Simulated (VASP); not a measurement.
# BaTiO3 in VASP: a series of runs

BaTiO3 is run at these levels: LDA+U; tasks: single point.

Program: VASP 6.6.1. These are calculated values, not measurements. Logs are shortened: lines on timing, memory, paths and dates and some standing lists are left out, and cuts for length are marked.

## 1. The cell of the first run

The typed cell holds 10 atoms: a = 3.947 Å, b = 3.947 Å, c = 7.894 Å, α = 90.00°, β = 90.00°, γ = 90.00°.

## 2. Single point, LDA+U

The input, INCAR:

```
SYSTEM = BaTiO3
ALGO     = Normal         ! electronic algorithm
EDIFF    = 1E-6           ! SCF threshold, eV
ENCUT    = 600            ! plane-wave cutoff, eV
GGA      = CA             ! functional
GGA_COMPAT= .False.      
ISIF     = 2              ! what is computed and relaxed
ISMEAR   = -1             ! smearing method
KPAR     = 4            
LASPH    = .True.         ! aspherical terms in the spheres
LCHARG   = .True.         ! write CHGCAR
LDAU     = .True.         ! DFT+U
LDAUJ    = 0 0 0        
LDAUL    = -1 2 -1        ! shell
LDAUPRINT= 1            
LDAUTYPE = 2            
LDAUU    = 0 5 0          ! U, eV
LMAXMIX  = 4              ! l up to which the mixer works
LREAL    = .False.        ! projectors in reciprocal space
LVHAR    = .True.       
LWAVE    = .False.        ! write WAVECAR
NBANDS   = 51             ! bands
NELM     = 200            ! most SCF steps
PREC     = Accurate       ! precision mode
SIGMA    = 0.05           ! smearing width, eV
```

The input, KPOINTS:

```
k-points
0
Gamma
  7 7 4
  0 0 0
```

The input, POSCAR:

```
BaTiO3
1.0
   -3.9465623043     -0.0001377796      0.0000178743
   -0.0000791269     -0.0001119261     -3.9472520265
   -0.0002714144     -7.8943005489      0.0000559189
Ba Ti O
2 2 6
Direct
   -0.0000004958      1.0000104606      0.4999973652
    0.0000024909      1.0000277819     -0.0000026211
    0.5000216405      0.4999964632      0.2499898356
    0.4999892948      0.5001170635      0.7499887947
    0.4999807144      0.0000013248      0.2499893831
    0.5000002219     -0.0000739267      0.7499961341
    0.5000086739      0.4999851509      0.5000057138
    0.5000091818      0.4999753892      0.0000063455
    0.9999801205      0.5000036278      0.2500182564
    0.0000081672      0.4999566647      0.7500107827
```

Potentials or basis: VASP PAW LDA potentials, release 64 (Ba_sv, Ti_sv, O).

Started as:

```bash
$ cat potpaw_LDA.64/Ba_sv/POTCAR potpaw_LDA.64/Ti_sv/POTCAR potpaw_LDA.64/O/POTCAR > POTCAR
$ mpirun -np 4 vasp_std > vasp.out
```

OUTCAR:

```text
SYSTEM = BaTiO3
   EDIFF = 1E-6
   ENCUT = 600
   GGA = CA
   ISIF = 2
   ISMEAR = -1
   LASPH = .True.
   LREAL = .False.
   NELM = 200
   PREC = Accurate

 ion  position               nearest neighbor table
   1  1.000  0.000  0.500-   6 2.79   5 2.79   7 2.79   7 2.79   9 2.79   6 2.79   7 2.79   7 2.79
                             9 2.79   5 2.79  10 2.79  10 2.79   4 3.42   4 3.42   3 3.42   3 3.42
   2  0.000  0.000  1.000-   8 2.79   6 2.79   5 2.79   8 2.79  10 2.79   5 2.79   6 2.79   8 2.79
                             8 2.79   9 2.79  10 2.79   9 2.79   4 3.42   3 3.42   3 3.42   4 3.42
   3  0.500  0.500  0.250-   9 1.97   8 1.97   9 1.97   5 1.97   5 1.97   7 1.97   2 3.42   2 3.42
                             1 3.42   1 3.42   1 3.42   2 3.42   2 3.42   1 3.42
   4  0.500  0.500  0.750-   6 1.97  10 1.97  10 1.97   7 1.97   8 1.97   6 1.97   1 3.42   1 3.42
                             2 3.42   2 3.42   2 3.42   1 3.42   1 3.42   2 3.42
   5  0.500  0.000  0.250-   3 1.97   3 1.97   1 2.79   2 2.79   2 2.79   1 2.79
   6  0.500  1.000  0.750-   4 1.97   4 1.97   1 2.79   2 2.79   1 2.79   2 2.79
   7  0.500  0.500  0.500-   4 1.97   3 1.97   1 2.79   1 2.79   1 2.79   1 2.79
   8  0.500  0.500  0.000-   3 1.97   4 1.97   2 2.79   2 2.79   2 2.79   2 2.79
   9  1.000  0.500  0.250-   3 1.97   3 1.97   1 2.79   1 2.79   2 2.79   2 2.79
  10  0.000  0.500  0.750-   4 1.97   4 1.97   2 2.79   1 2.79   2 2.79   1 2.79

  LATTYP: Found a triclinic cell.
 ALAT       =     8.8260780039
 B/A-ratio  =     0.4471479070
 C/A-ratio  =     0.4472260530
 COS(alpha) =     0.0000155180
 COS(beta)  =     0.0000259657
 COS(gamma) =     0.4472098842

  Lattice vectors:

 A1 = (  -3.9468337187,  -7.8944383285,   0.0000737932)
 A2 = (  -3.9465623043,  -0.0001377796,   0.0000178743)
 A3 = (  -0.0000791269,  -0.0001119261,  -3.9472520265)

Analysis of symmetry for initial positions (statically):
=====================================================================
 Subroutine PRICEL returns:
 Original cell was already a primitive cell.

 Routine SETGRP: Setting up the symmetry group for a
 triclinic supercell.

 Subroutine GETGRP returns: Found  1 space group operations
 (whereof  1 operations were pure point group operations)
 out of a pool of  2 trial point group operations.

The static configuration has the point symmetry C_1 .

Analysis of symmetry for dynamics (positions and initial velocities):
=====================================================================
 Subroutine PRICEL returns:
 Original cell was already a primitive cell.

 Routine SETGRP: Setting up the symmetry group for a
 triclinic supercell.

 Subroutine GETGRP returns: Found  1 space group operations
 (whereof  1 operations were pure point group operations)
 out of a pool of  2 trial point group operations.

The dynamic configuration has the point symmetry C_1 .

 Subroutine INISYM returns: Found  1 space group operations
 (whereof  1 operations are pure point group operations),
 and found     1 'primitive' translations

----------------------------------------------------------------------------------------

                                     Primitive cell

  volume of cell :     122.9780

  direct lattice vectors                    reciprocal lattice vectors
    -3.946562304 -0.000137780  0.000017874    -0.253385079  0.000008712  0.000005079
    -0.000079127 -0.000111926 -3.947252027    -0.000001147 -0.000001794 -0.253340803
    -0.000271414 -7.894300549  0.000055919     0.000004422 -0.126673667  0.000003592

  length of vectors
[... 154 lines left out ...]
 -0.0000  0.1044  0.0000 -0.0000  0.0000
 -0.0000  0.0000  0.2458  0.0000 -0.0000
  0.0000 -0.0000  0.0000  0.1045 -0.0000
  0.0000  0.0000 -0.0000 -0.0000  0.2458

 occupancies and eigenvectors

  o =  0.1044  v = -0.0044 -0.9998  0.0000 -0.0192  0.0000  0.0000  0.0000  0.0000  0.0000  0.0000      0.0000  0.0000  0.0000  0.0000  0.0000  0.0000  0.0000  0.0000  0.0000  0.0000
  o =  0.1044  v =  0.0000  0.0000  0.0000  0.0000  0.0000 -0.0044 -0.9998  0.0000 -0.0192  0.0000      0.0000  0.0000  0.0000  0.0000  0.0000  0.0000  0.0000  0.0000  0.0000  0.0000
  o =  0.1045  v =  0.0000  0.0000  0.0000  0.0000  0.0000  0.1595  0.0182  0.0000 -0.9870 -0.0000      0.0000  0.0000  0.0000  0.0000  0.0000  0.0000  0.0000  0.0000  0.0000  0.0000
  o =  0.1045  v =  0.1595  0.0182  0.0000 -0.9870 -0.0000  0.0000  0.0000  0.0000  0.0000  0.0000      0.0000  0.0000  0.0000  0.0000  0.0000  0.0000  0.0000  0.0000  0.0000  0.0000
  o =  0.1045  v =  0.0000  0.0000  0.0000  0.0000  0.0000  0.9872 -0.0074  0.0000  0.1594 -0.0000      0.0000  0.0000  0.0000  0.0000  0.0000  0.0000  0.0000  0.0000  0.0000  0.0000
  o =  0.1045  v =  0.9872 -0.0074  0.0000  0.1594 -0.0000  0.0000  0.0000  0.0000  0.0000  0.0000      0.0000  0.0000  0.0000  0.0000  0.0000  0.0000  0.0000  0.0000  0.0000  0.0000
  o =  0.2457  v = -0.0000  0.0000  0.9244  0.0000  0.3815  0.0000  0.0000  0.0000  0.0000  0.0000      0.0000  0.0000  0.0000  0.0000  0.0000  0.0000  0.0000  0.0000  0.0000  0.0000
  o =  0.2457  v =  0.0000  0.0000  0.0000  0.0000  0.0000 -0.0000  0.0000  0.9244  0.0000  0.3815      0.0000  0.0000  0.0000  0.0000  0.0000  0.0000  0.0000  0.0000  0.0000  0.0000
  o =  0.2458  v =  0.0000  0.0000  0.0000  0.0000  0.0000  0.0000 -0.0000 -0.3815 -0.0000  0.9244      0.0000  0.0000  0.0000  0.0000  0.0000  0.0000  0.0000  0.0000  0.0000  0.0000
  o =  0.2458  v =  0.0000 -0.0000 -0.3815 -0.0000  0.9244  0.0000  0.0000  0.0000  0.0000  0.0000      0.0000  0.0000  0.0000  0.0000  0.0000  0.0000  0.0000  0.0000  0.0000  0.0000

atom =   4  type =  2  l = 2

 onsite density matrix

spin component  1

  0.1045 -0.0000 -0.0000 -0.0000  0.0000
 -0.0000  0.1044  0.0000 -0.0000  0.0000
 -0.0000  0.0000  0.2458  0.0000 -0.0000
 -0.0000 -0.0000  0.0000  0.1045 -0.0000
  0.0000  0.0000 -0.0000 -0.0000  0.2458

spin component  2

  0.1045 -0.0000 -0.0000 -0.0000  0.0000
 -0.0000  0.1044  0.0000 -0.0000  0.0000
 -0.0000  0.0000  0.2458  0.0000 -0.0000
 -0.0000 -0.0000  0.0000  0.1045 -0.0000
  0.0000  0.0000 -0.0000 -0.0000  0.2458

 occupancies and eigenvectors

  o =  0.1044  v = -0.0046 -0.9997  0.0000 -0.0257  0.0000  0.0000  0.0000  0.0000  0.0000  0.0000      0.0000  0.0000  0.0000  0.0000  0.0000  0.0000  0.0000  0.0000  0.0000  0.0000
  o =  0.1044  v =  0.0000  0.0000  0.0000  0.0000  0.0000 -0.0046 -0.9997  0.0000 -0.0257  0.0000      0.0000  0.0000  0.0000  0.0000  0.0000  0.0000  0.0000  0.0000  0.0000  0.0000
  o =  0.1045  v =  0.0000  0.0000  0.0000  0.0000  0.0000 -0.2955  0.0259  0.0000 -0.9550 -0.0000      0.0000  0.0000  0.0000  0.0000  0.0000  0.0000  0.0000  0.0000  0.0000  0.0000
  o =  0.1045  v = -0.2955  0.0259  0.0000 -0.9550 -0.0000  0.0000  0.0000  0.0000  0.0000  0.0000      0.0000  0.0000  0.0000  0.0000  0.0000  0.0000  0.0000  0.0000  0.0000  0.0000
  o =  0.1045  v =  0.0000  0.0000  0.0000  0.0000  0.0000  0.9553  0.0032  0.0000 -0.2956 -0.0000      0.0000  0.0000  0.0000  0.0000  0.0000  0.0000  0.0000  0.0000  0.0000  0.0000
  o =  0.1045  v =  0.9553  0.0032  0.0000 -0.2956 -0.0000  0.0000  0.0000  0.0000  0.0000  0.0000      0.0000  0.0000  0.0000  0.0000  0.0000  0.0000  0.0000  0.0000  0.0000  0.0000
  o =  0.2457  v = -0.0000  0.0000  0.9211  0.0000  0.3893  0.0000  0.0000  0.0000  0.0000  0.0000      0.0000  0.0000  0.0000  0.0000  0.0000  0.0000  0.0000  0.0000  0.0000  0.0000
  o =  0.2457  v =  0.0000  0.0000  0.0000  0.0000  0.0000 -0.0000  0.0000  0.9211  0.0000  0.3893      0.0000  0.0000  0.0000  0.0000  0.0000  0.0000  0.0000  0.0000  0.0000  0.0000
  o =  0.2458  v =  0.0000  0.0000  0.0000  0.0000  0.0000  0.0000 -0.0000 -0.3893 -0.0000  0.9211      0.0000  0.0000  0.0000  0.0000  0.0000  0.0000  0.0000  0.0000  0.0000  0.0000
  o =  0.2458  v =  0.0000 -0.0000 -0.3893 -0.0000  0.9211  0.0000  0.0000  0.0000  0.0000  0.0000      0.0000  0.0000  0.0000  0.0000  0.0000  0.0000  0.0000  0.0000  0.0000  0.0000

 number of electron      79.9999949 magnetization

 Free energy of the ion-electron system (eV)
  ---------------------------------------------------
  ext. energy  EPLUGINS =         0.00000000
  ---------------------------------------------------
  free energy    TOTEN  =       -81.47377314 eV

  energy without entropy =      -81.47377314  energy(sigma->0) =      -81.47377314

 E-fermi :   5.1619     XC(G=0): -11.9591

 val. band max:        3.9939403515   @ k =  -0.4286   0.4286  -0.0000
 cond. band min:       6.3659729084   @ k =   0.0000   0.0000   0.0000
 fundamental gap:      2.3720325569
 Fermi energy:         5.1618582890

 k-point     1 :       0.0000    0.0000    0.0000
  band No.  band energies     occupation
      1     -52.9995      2.00000
      2     -52.9982      2.00000
      3     -29.6367      2.00000
      4     -29.5815      2.00000
      5     -29.5814      2.00000
      6     -29.5814      2.00000
[... 1285 lines left out ...]
     50      11.0708      0.00000
     51      12.0904      0.00000

 [... further k-points ...]

------------------------ aborting loop because EDIFF is reached ----------------------------------------

  FORCE on cell =-STRESS in cart. coord.  units (eV):
  Direction    XX          YY          ZZ          XY          YZ          ZX
  --------------------------------------------------------------------------------------
  -------------------------------------------------------------------------------------
  Total        3.9191113      3.8889059      3.8844787     -0.0071855     -0.0022128     -0.0016102
  in kB       51.0588117     50.6652905     50.6076120     -0.0936139     -0.0288285     -0.0209777
  external PRESSURE =      50.7772381 kB  Pullay stress =       0.0000000 kB

 VOLUME and BASIS-vectors are now :
 -----------------------------------------------------------------------------
  energy-cutoff  :      600.00
  volume of cell :      122.98
      direct lattice vectors                 reciprocal lattice vectors
    -3.946562304 -0.000137780  0.000017874    -0.253385079  0.000008712  0.000005079
    -0.000079127 -0.000111926 -3.947252027    -0.000001147 -0.000001794 -0.253340803
    -0.000271414 -7.894300549  0.000055919     0.000004422 -0.126673667  0.000003592

 POSITION                                       TOTAL-FORCE (eV/Angst)
 -----------------------------------------------------------------------------------
     -3.94670     -3.94727      0.00000        -0.000067      0.000074     -0.000248
     -0.00028     -7.89428     -0.00005         0.000014      0.000047      0.000292
     -1.97347     -1.97362     -1.97359         0.000994     -0.000708     -0.000403
     -1.97348     -5.92076     -1.97404        -0.000509     -0.000942      0.004747
     -1.97327     -1.97356      0.00002        -0.000154     -0.000573      0.000317
     -1.97356     -5.92088     -3.94691        -0.000063     -0.000186     -0.004299
     -1.97349     -3.94732     -1.97353         0.000258      0.000594      0.000060
     -1.97336     -0.00017     -1.97352         0.000259      0.000728     -0.000263
     -3.94659     -1.97391     -1.97361        -0.001134      0.000660      0.000006
     -0.00028     -5.92087     -1.97341         0.000402      0.000307     -0.000208
 -----------------------------------------------------------------------------------
    total drift:                               -0.000004      0.000016     -0.000010

  FREE ENERGIE OF THE ION-ELECTRON SYSTEM (eV)
  ---------------------------------------------------
  free  energy   TOTEN  =       -81.4737731441 eV

  energy  without entropy=      -81.4737731441  energy(sigma->0) =      -81.47377314
```

It took 2.7 min on 4 MPI ranks of Intel Xeon Platinum 8259CL at 2.50GHz (Skylake/Cascade Lake), shared host; peak memory 0.65 GiB.

Results:

| Item | Value |
| --- | --- |
| Free energy | -81.4738 eV |
| Pressure | 5.1 GPa |
| Largest force | 0.005 eV/Å |
| Band gap on the k mesh | 2.37 eV |

Forces on the atoms (eV/Å):
```
Ba   0.000  0.000  0.000
Ba   0.000  0.000  0.000
Ti   0.001 -0.001  0.000
Ti  -0.001 -0.001  0.005
O    0.000 -0.001  0.000
O    0.000  0.000 -0.004
O    0.000  0.001  0.000
O    0.000  0.001  0.000
O   -0.001  0.001  0.000
O    0.000  0.000  0.000
```

Eigenvalues of the final occupation matrices:
| site | spin | trace | eigenvalues |
| --- | --- | --- | --- |
| site 3 d | 1 | 0.81 | 0.10 0.10 0.10 0.25 0.25 |
| site 3 d | 2 | 0.81 | 0.10 0.10 0.10 0.25 0.25 |
| site 4 d | 1 | 0.81 | 0.10 0.10 0.10 0.25 0.25 |
| site 4 d | 2 | 0.81 | 0.10 0.10 0.10 0.25 0.25 |

Caveat: the cell stands under pressure; spin-orbit coupling is left out, which moves the levels of the heavy elements. A k mesh can miss the band edges.

## 3. Single point, LDA+U

This run uses another cell than the first one, of 12.39 Å³/atom.

The input, INCAR:

```
SYSTEM = BaTiO3
ALGO = Normal
EDIFF = 1E-6
ENCUT = 600
GGA = CA
GGA_COMPAT = .FALSE.
ISIF = 2
ISMEAR = -1
KPAR = 4
LASPH = .TRUE.
LCHARG = .FALSE.
LDAU = .TRUE.
LDAUJ = 0 0 0
LDAUL = -1 2 -1
LDAUPRINT = 1
LDAUTYPE = 2
LDAUU = 0 8 0
LMAXMIX = 4
LREAL = .FALSE.
LWAVE = .FALSE.
NBANDS = 51
NELM = 200
PREC = Accurate
SIGMA = 0.05
```

The input, KPOINTS:

```
k-points
0
G
  7 7 4
  0 0 0
```

The input, POSCAR:

```
BaTiO3
1.0
   -3.9562233092     -0.0001172745      0.0000166450
   -0.0000807277     -0.0000846225     -3.9569517359
   -0.0002275716     -7.9137013567      0.0001090360
Ba Ti O
2 2 6
Direct
    0.0000169404      1.0000154575      0.4999768223
    0.0000003072      0.9999895016     -0.0000267330
    0.5000100428      0.5000219792      0.2499728584
    0.5000052298      0.5000078581      0.7499686404
    0.5000035908     -0.0000162058      0.2500316905
    0.5000007844      0.0000130424      0.7500207609
    0.4999797720      0.4999786621      0.5000198498
    0.4999903801      0.4999881444      0.0000168006
    0.9999982971      0.4999945792      0.2500094798
   -0.0000053348      0.5000069814      0.7500098203
```

Potentials or basis: VASP PAW LDA potentials, release 64 (Ba_sv, Ti_sv, O).

Started as:

```bash
$ cat potpaw_LDA.64/Ba_sv/POTCAR potpaw_LDA.64/Ti_sv/POTCAR potpaw_LDA.64/O/POTCAR > POTCAR
$ mpirun -np 4 vasp_std > vasp.out
```

Wall time 4.1 min (4 MPI ranks of Intel Xeon Platinum 8259CL at 2.50GHz (Skylake/Cascade Lake), shared host); peak memory 0.67 GiB.

Results (log left out):

```
Free energy            : -77.7315 eV
Pressure               : 6.4 GPa
Band gap on the k mesh : 2.78 eV
```

Levels at points of the mesh, in eV from the valence-band top:
```
           k point  band 37  band 38  band 39  band 40  band 41  band 42  band 43  band 44
(0.00, 0.00, 0.00)    -0.83    -0.15    -0.15    -0.15     2.78     2.78     2.78     3.04
(0.00, 0.00, 0.50)    -0.50    -0.50    -0.50    -0.50     2.90     2.90     3.76     3.76
```

Eigenvalues of the final occupation matrices:
| site | spin | trace | eigenvalues |
| --- | --- | --- | --- |
| site 3 d | 1 | 0.74 | 0.09 0.09 0.09 0.24 0.24 |
| site 3 d | 2 | 0.74 | 0.09 0.09 0.09 0.24 0.24 |
| site 4 d | 1 | 0.74 | 0.09 0.09 0.09 0.24 0.24 |
| site 4 d | 2 | 0.74 | 0.09 0.09 0.09 0.24 0.24 |

Caveat: the cell stands under pressure; spin-orbit coupling is left out, which moves the levels of the heavy elements.
